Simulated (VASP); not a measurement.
Set up this calculation in VASP 6.6.1, as the native input.

```yaml
Task: relaxation of cell and atoms
Functional: PBE
Potentials_or_basis: VASP PAW PBE potentials, release 64 (K_sv, Ca_sv, Zn)
Cutoff: 600 eV
k_mesh: 4 × 4 × 4
Occupations: gaussian, width 0.2 eV
Spin: no spin polarisation
Dipole_correction: no
Further_INCAR_settings: ALGO = Normal; EDIFF = 1e-07; IBRION = 2; EDIFFG = -0.08; NSW = 36; ISIF = 3
```

The structure of KCaZn4 lies in POSCAR:

```
KCaZn4
1.0
   -2.7151186200      2.7151186200      3.9768185900
    2.7151186200     -2.7151186200      3.9768185900
    2.7151186200      2.7151186200     -3.9768185900
K Ca Zn
1 1 4
Direct
    0.0000000000      0.0000000000      0.0000000000
    0.5000000000      0.5000000000      0.0000000000
    0.5000000000      0.5000000000      0.5000000000
    0.0000000000      0.0000000000      0.5000000000
    0.5000000000      0.0000000000      0.0000000000
    0.0000000000      0.5000000000      0.0000000000
```

The cell was generated, and may not be a known phase.

One way to write it, as run:

INCAR

```
SYSTEM = KCaZn4
  PREC = Accurate
  ENCUT = 600
  EDIFF = 1E-7
  ISMEAR = 0
  SIGMA = 0.2
  LREAL = .FALSE.
  LASPH = .TRUE.
  NELM = 100
  ALGO = Normal
  ISIF = 3
  LWAVE = .FALSE.
  LCHARG = .FALSE.
  GGA = PE
  IBRION = 2
  NSW = 36
  EDIFFG = -0.08
```

KPOINTS

```
Automatic mesh
0
G
  4 4 4
  0 0 0
```

Potentials or basis: VASP PAW PBE potentials, release 64 (K_sv, Ca_sv, Zn).

The run is started by

```console
$ cat potpaw_PBE.64/K_sv/POTCAR potpaw_PBE.64/Ca_sv/POTCAR potpaw_PBE.64/Zn/POTCAR > POTCAR
$ mpirun -np 1 vasp_std > vasp.out
```

It gave:

* Relaxed volume: 25.93 Å³/atom
* Relaxed cell: a = 6.671 Å, b = 6.671 Å, c = 6.671 Å, α = 133.07°, β = 133.07°, γ = 68.55°
* Space group after relaxing (to 0.1 Å): I4/mmm (No. 139)
* Energy gained by relaxing: 569.5 meV/atom
* Ionic steps: 12
* Pressure after relaxing: 0.2 GPa
* Band gap on the k mesh: zero (an odd number of electrons rules out a gap without spin polarisation)

Caveat: the volume moved by over 15 % at a fixed basis, so the end points are rough.

Wall time 15 min on 1 thread of Intel(R) Xeon(R) Platinum 8375C CPU @ 2.90GHz (Ice Lake), with other jobs on the host, peak memory 0.38 GiB.
